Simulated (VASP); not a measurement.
# Mg3TiN3 in VASP: a series of runs

The runs below take Mg3TiN3 through single point, with PBE.

Everything below comes from runs of VASP 6.6.1. Logs are shortened: lines on timing, memory, paths and dates and some standing lists are left out, and cuts for length are marked.

## Step 1: The cell of the first run

Symmetry: P4/mmm, No. 123, tetragonal system. The conventional cell has a = 3.785 Å, b = 3.785 Å, c = 6.715 Å, α = 90.00°, β = 90.00°, γ = 90.00°. Mg (site symmetry 4mm) has 5 N at 2.07 to 2.29 Å and 1 Mg at 2.57 Å within 2.7 Å. Mg (site symmetry 4/mmm) has 4 N at 1.89 Å within 2.5 Å. Ti (site symmetry 4/mmm) has 4 N at 2.68 Å and 10 Mg at 3.36 to 3.39 Å within 3.5 Å. N (site symmetry mmm) has 6 Mg at 1.89 to 2.29 Å within 2.5 Å. N (site symmetry 4/mmm) has 2 Mg at 2.07 Å and 4 Ti at 2.68 Å within 2.7 Å.

The cell was generated, and may not be a known phase.

## Step 2: Single point, PBE, collinear spin

Contents of INCAR:

```
SYSTEM = Mg3TiN3
PREC = Accurate
ENCUT = 600
EDIFF = 1E-6
ISMEAR = 0
SIGMA = 0.15
LREAL = .False.
LASPH = .True.
NELM = 200
ALGO = Normal
ISIF = 2
LWAVE = .False.
LCHARG = .True.
ISPIN = 2
MAGMOM = 0 0 0 1 0 0 0
LORBIT = 11
LMAXMIX = 4
GGA = PE
LELF = .True.
LVHAR = .True.
NBANDS = 30
GGA_COMPAT = .False.
```

Contents of KPOINTS:

```
Automatic mesh
0
Gamma
  3 3 2
  0 0 0
```

Contents of POSCAR:

```
Mg3TiN3
1.0
    3.7854205348      0.0000000000      0.0000000000
    0.0000000000      3.7854205348      0.0000000000
    0.0000000000      0.0000000000      6.7150067454
Mg Ti N
3 1 3
Direct
    0.5000000000      0.5000000000      0.6912508896
    0.5000000000      0.5000000000      0.3087491104
    0.0000000000      0.0000000000      0.5000000000
    0.0000000000      0.0000000000      0.0000000000
    0.0000000000      0.5000000000      0.5000000000
    0.5000000000      0.0000000000      0.5000000000
    0.5000000000      0.5000000000      0.0000000000
```

Potentials or basis: VASP PAW PBE potentials, release 64 (Mg, Ti_sv, N).

Run with:

```bash
> cat potpaw_PBE.64/Mg/POTCAR potpaw_PBE.64/Ti_sv/POTCAR potpaw_PBE.64/N/POTCAR > POTCAR
> mpirun -np 1 vasp_std > vasp.out
```

OUTCAR:

```text
SYSTEM = Mg3TiN3
   PREC = Accurate
   ENCUT = 600
   EDIFF = 1E-6
   ISMEAR = 0
   LREAL = .False.
   LASPH = .True.
   NELM = 200
   ISIF = 2
   ISPIN = 2
   LORBIT = 11
   GGA = PE

 ion  position               nearest neighbor table
   1  0.500  0.500  0.691-   7 2.07   6 2.29   5 2.29   6 2.29   5 2.29   2 2.57   3 2.97   3 2.97
                             3 2.97   3 2.97
   2  0.500  0.500  0.309-   7 2.07   6 2.29   5 2.29   6 2.29   5 2.29   1 2.57   3 2.97   3 2.97
                             3 2.97   3 2.97
   3  0.000  0.000  0.500-   5 1.89   6 1.89   5 1.89   6 1.89   1 2.97   2 2.97   1 2.97   1 2.97
                             2 2.97   2 2.97   1 2.97   2 2.97
   4  0.000  0.000  0.000-
   5  0.000  0.500  0.500-   3 1.89   3 1.89   1 2.29   2 2.29   1 2.29   2 2.29
   6  0.500  0.000  0.500-   3 1.89   3 1.89   1 2.29   1 2.29   2 2.29   2 2.29
   7  0.500  0.500  0.000-   1 2.07   2 2.07

  LATTYP: Found a simple tetragonal cell.
 ALAT       =     3.7854205348
 C/A-ratio  =     1.7739130127

  Lattice vectors:

 A1 = (   3.7854205348,   0.0000000000,   0.0000000000)
 A2 = (   0.0000000000,   3.7854205348,   0.0000000000)
 A3 = (   0.0000000000,   0.0000000000,   6.7150067454)

Analysis of symmetry for initial positions (statically):
=====================================================================
 Subroutine PRICEL returns:
 Original cell was already a primitive cell.

 Routine SETGRP: Setting up the symmetry group for a
 simple tetragonal supercell.

 Subroutine GETGRP returns: Found 16 space group operations
 (whereof 16 operations were pure point group operations)
 out of a pool of 16 trial point group operations.

The static configuration has the point symmetry D_4h.

Analysis of symmetry for dynamics (positions and initial velocities):
=====================================================================
 Subroutine PRICEL returns:
 Original cell was already a primitive cell.

 Routine SETGRP: Setting up the symmetry group for a
 simple tetragonal supercell.

 Subroutine GETGRP returns: Found 16 space group operations
 (whereof 16 operations were pure point group operations)
 out of a pool of 16 trial point group operations.

The dynamic configuration has the point symmetry D_4h.

Analysis of structural, dynamic, and magnetic symmetry:
=====================================================================
 Subroutine PRICEL returns:
 Original cell was already a primitive cell.

 Routine SETGRP: Setting up the symmetry group for a
 simple tetragonal supercell.

[... 139 lines left out ...]
  ---------------------------------------------------
  ext. energy  EPLUGINS =         0.00000000
  ---------------------------------------------------
  free energy    TOTEN  =       -36.30772775 eV

  energy without entropy =      -36.22935487  energy(sigma->0) =      -36.26854131

 E-fermi :   4.3946     XC(G=0):  -9.9647

 val. band max:        4.3925222739   @ k =   0.3333   0.0000   0.5000
 cond. band min:       4.4004030094   @ k =   0.0000   0.0000   0.5000
 fundamental gap:      0.0078807354
 Fermi energy:         4.3946186969

 spin component 1

 k-point     1 :       0.0000    0.0000    0.0000
  band No.  band energies     occupation
      1     -53.3640      1.00000
      2     -29.7020      1.00000
      3     -29.7020      1.00000
      4     -29.3974      1.00000
      5     -10.5813      1.00000
      6      -9.0679      1.00000
[... 175 lines left out ...]
     27      11.4402      0.00000
     28      11.4790      0.00000
 Fermi energy:         4.3946186969

 spin component 2

 k-point     1 :       0.0000    0.0000    0.0000
  band No.  band energies     occupation
      1     -53.6426      1.00000
      2     -30.0019      1.00000
      3     -30.0019      1.00000
      4     -29.6359      1.00000
      5     -10.4978      1.00000
      6      -9.0501      1.00000
[... 175 lines left out ...]
     27      11.3631      0.00000
     28      11.5480      0.00000
 [bands above 28 left out]

------------------------ aborting loop because EDIFF is reached ----------------------------------------

  FORCE on cell =-STRESS in cart. coord.  units (eV):
  Direction    XX          YY          ZZ          XY          YZ          ZX
  --------------------------------------------------------------------------------------
  -------------------------------------------------------------------------------------
  Total        0.0826555      0.0826555     -0.4713592      0.0000000      0.0000000      0.0000000
  in kB        1.3762829      1.3762829     -7.8485217      0.0000000      0.0000000      0.0000000
  external PRESSURE =      -1.6986520 kB  Pullay stress =       0.0000000 kB

 VOLUME and BASIS-vectors are now :
 -----------------------------------------------------------------------------
  energy-cutoff  :      600.00
  volume of cell :       96.22
      direct lattice vectors                 reciprocal lattice vectors
     3.785420535  0.000000000  0.000000000     0.264171442  0.000000000  0.000000000
     0.000000000  3.785420535  0.000000000     0.000000000  0.264171442  0.000000000
     0.000000000  0.000000000  6.715006745     0.000000000  0.000000000  0.148920178

 POSITION                                       TOTAL-FORCE (eV/Angst)
 -----------------------------------------------------------------------------------
      1.89271      1.89271      4.64175         0.000000      0.000000     -0.012850
      1.89271      1.89271      2.07325         0.000000     -0.000000      0.012850
      0.00000      0.00000      3.35750         0.000000      0.000000     -0.000000
      0.00000      0.00000      0.00000         0.000000      0.000000     -0.000000
      0.00000      1.89271      3.35750         0.000000      0.000000     -0.000000
      1.89271      0.00000      3.35750         0.000000      0.000000     -0.000000
      1.89271      1.89271      0.00000         0.000000      0.000000     -0.000000
 -----------------------------------------------------------------------------------
    total drift:                                0.000000      0.000000      0.000000

  FREE ENERGIE OF THE ION-ELECTRON SYSTEM (eV)
  ---------------------------------------------------
  free  energy   TOTEN  =       -36.3077277455 eV

  energy  without entropy=      -36.2293548654  energy(sigma->0) =      -36.26854131

 total charge

# of ion       s       p       d       tot
------------------------------------------
    1        0.162   0.164   0.054   0.380
    2        0.162   0.164   0.054   0.380
    3        0.228   0.293   0.129   0.650
    4        2.127   6.000   1.827   9.953
    5        1.285   2.399   0.000   3.683
    6        1.285   2.399   0.000   3.683
    7        1.247   2.281   0.000   3.528
--------------------------------------------------
tot          6.495  13.699   2.064  22.258

 magnetization (x)

# of ion       s       p       d       tot
------------------------------------------
    1       -0.000  -0.000  -0.001  -0.002
    2       -0.000  -0.000  -0.001  -0.002
    3       -0.001   0.006   0.004   0.009
    4        0.018  -0.002  -0.261  -0.245
    5        0.001   0.053   0.000   0.054
    6        0.001   0.053   0.000   0.054
    7       -0.000   0.015   0.000   0.015
--------------------------------------------------
tot          0.018   0.125  -0.259  -0.116
```

OSZICAR:

```text
N       E                     dE             d eps       ncg     rms          rms(c)
DAV:   1     0.274889730289E+03    0.27489E+03   -0.15421E+04   720   0.115E+03
[... 27 lines left out ...]
DAV:  29    -0.363075900477E+02    0.75208E-04   -0.26596E-04   836   0.822E-02    0.139E-01
DAV:  30    -0.363076611398E+02   -0.71092E-04   -0.69132E-05   928   0.364E-02    0.167E-01
DAV:  31    -0.363077065489E+02   -0.45409E-04   -0.28320E-04   860   0.763E-02    0.341E-02
DAV:  32    -0.363077475292E+02   -0.40980E-04   -0.90354E-05   864   0.479E-02    0.604E-02
DAV:  33    -0.363077307820E+02    0.16747E-04   -0.21494E-05   798   0.217E-02    0.234E-02
DAV:  34    -0.363077278989E+02    0.28831E-05   -0.54883E-06   776   0.114E-02    0.453E-03
DAV:  35    -0.363077277455E+02    0.15341E-06   -0.96860E-07   468   0.490E-03
   1 F= -.36307728E+02 E0= -.36268541E+02  d E =-.783729E-01  mag=    -0.0768
```

stdout:

```text
POSCAR found type information on POSCAR MgTiN
 POSCAR found :  3 types and       7 ions
 scaLAPACK will be used
 LDA part: xc-table for (Slater+PW92), standard interpolation
 POSCAR, INCAR and KPOINTS ok, starting setup
 FFT: planning ... GRIDC
 FFT: planning ... GRID_SOFT
 FFT: planning ... GRID
 WAVECAR not read
 entering main loop
```

It took 2 min on 1 thread of Intel Xeon Platinum 8259CL at 2.50GHz (Skylake/Cascade Lake), shared host; peak memory 0.27 GiB.

Results:

| Quantity | Value |
| --- | --- |
| Free energy | -36.3077 eV |
| Pressure | -0.2 GPa |
| Largest force | 0.013 eV/Å |
| Net moment | -0.08 μB per cell |
| Site moments | Mg -0.00, +0.01 (each value once); Ti -0.24; N +0.05, +0.01 (each value once) μB |
| Valence electrons inside the program's atomic spheres | Mg 0.38, 0.65 (each value once); Ti 9.95; N 3.68, 3.53 (each value once) |

Forces in eV/Å, atoms in the order of the input:
```
Mg   0.000  0.000 -0.013
Mg   0.000  0.000  0.013
Mg   0.000  0.000  0.000
Ti   0.000  0.000  0.000
N    0.000  0.000  0.000
N    0.000  0.000  0.000
N    0.000  0.000  0.000
```

Stress tensor (GPa, compression positive):
```
 0.14  0.00  0.00
 0.00  0.14  0.00
 0.00  0.00 -0.78
```

Levels at points of the mesh, in eV from the Fermi level:
Spin up:
```
           k point  band 15  band 16  band 17  band 18  band 19  band 20
(0.00, 0.00, 0.00)    -1.10    -0.52    -0.04    -0.04     0.51     0.61
(0.00, 0.00, 0.50)    -0.28    -0.05    -0.05     0.01     0.61     0.94
```
Spin down:
```
           k point  band 14  band 15  band 16  band 17  band 18  band 19
(0.00, 0.00, 0.00)    -1.28    -1.06    -0.72    -0.04    -0.04     0.09
(0.00, 0.00, 0.50)    -1.32    -0.40    -0.04    -0.04     0.14     0.14
```

Caveat: the k points lie up to 0.55 Å⁻¹ apart.

## Step 3: Single point, PBE, collinear spin

This run uses another cell than the first one, of 13.48 Å³/atom.

Contents of INCAR:

```
SYSTEM = Mg3TiN3
PREC = Accurate
ENCUT = 600
EDIFF = 1E-6
ISMEAR = 0
SIGMA = 0.15
LREAL = .FALSE.
LASPH = .TRUE.
NELM = 200
ALGO = Normal
ISIF = 2
LWAVE = .FALSE.
LCHARG = .TRUE.
ISPIN = 2
MAGMOM = 0 0 0 1 0 0 0
LORBIT = 11
LMAXMIX = 4
GGA = PE
LELF = .TRUE.
LVHAR = .TRUE.
NBANDS = 30
GGA_COMPAT = .FALSE.
```

Contents of KPOINTS:

```
regular mesh
0
G
  3 3 2
  0 0 0
```

Contents of POSCAR:

```
Mg3TiN3
1.0
    3.4019035908      0.0000000000      0.0000000000
    0.0000000000      3.4019035908      0.0000000000
    0.0000000000      0.0000000000      8.1526304440
Mg Ti N
3 1 3
Direct
    0.0000000000      0.0000000000      0.8318520461
    0.0000000000      0.0000000000      0.1681479539
    0.0000000000      0.0000000000      0.5000000000
    0.5000000000      0.5000000000      0.5000000000
    0.5000000000      0.5000000000      0.2626228300
    0.5000000000      0.5000000000      0.7373771700
    0.5000000000      0.5000000000      0.0000000000
```

Potentials or basis: VASP PAW PBE potentials, release 64 (Mg, Ti_sv, N).

Run with:

```bash
> cat potpaw_PBE.64/Mg/POTCAR potpaw_PBE.64/Ti_sv/POTCAR potpaw_PBE.64/N/POTCAR > POTCAR
> mpirun -np 1 vasp_std > vasp.out
```

Wall time 67 s (1 thread of Intel Xeon 8481C, shared host); peak memory 0.28 GiB.

Results (log left out):

| Property | Result |
| --- | --- |
| Free energy | -31.5828 eV |
| Pressure | -0.1 GPa |
| Largest force | 0.052 eV/Å |
| Net moment | 0.00 μB per cell |
| Valence electrons inside the program's atomic spheres | Mg 0.25, 0.57 (each value once); Ti 10.63; N 3.54, 3.37 (each value once) |

Forces in eV/Å, atoms in the order of the input:
```
Mg   0.000  0.000  0.010
Mg   0.000  0.000 -0.010
Mg   0.000  0.000  0.000
Ti   0.000  0.000  0.000
N    0.000  0.000 -0.052
N    0.000  0.000  0.052
N    0.000  0.000  0.000
```

Stress tensor (GPa, compression positive):
```
-0.23  0.00  0.00
 0.00 -0.23  0.00
 0.00  0.00  0.14
```

Levels at points of the mesh, in eV from the Fermi level:
Spin up:
```
           k point  band 15  band 16  band 17  band 18  band 19  band 20
(0.00, 0.00, 0.00)    -1.35    -0.17    -0.17     0.20     0.25     0.94
(0.00, 0.00, 0.50)    -1.15    -0.57    -0.57    -0.48     0.94     1.34
```
Spin down:
```
           k point  band 13  band 14  band 15  band 16  band 17  band 18  band 19  band 20  band 21  band 22
(0.00, 0.00, 0.00)    -1.96    -1.96    -1.35    -0.17    -0.17     0.20     0.25     0.94     2.76     2.90
(0.00, 0.00, 0.50)    -1.36    -1.35    -1.15    -0.57    -0.57    -0.48     0.94     1.34     2.26     2.84
```

Caveat: the k points lie up to 0.62 Å⁻¹ apart.

(Continued in part 2 of 2.)
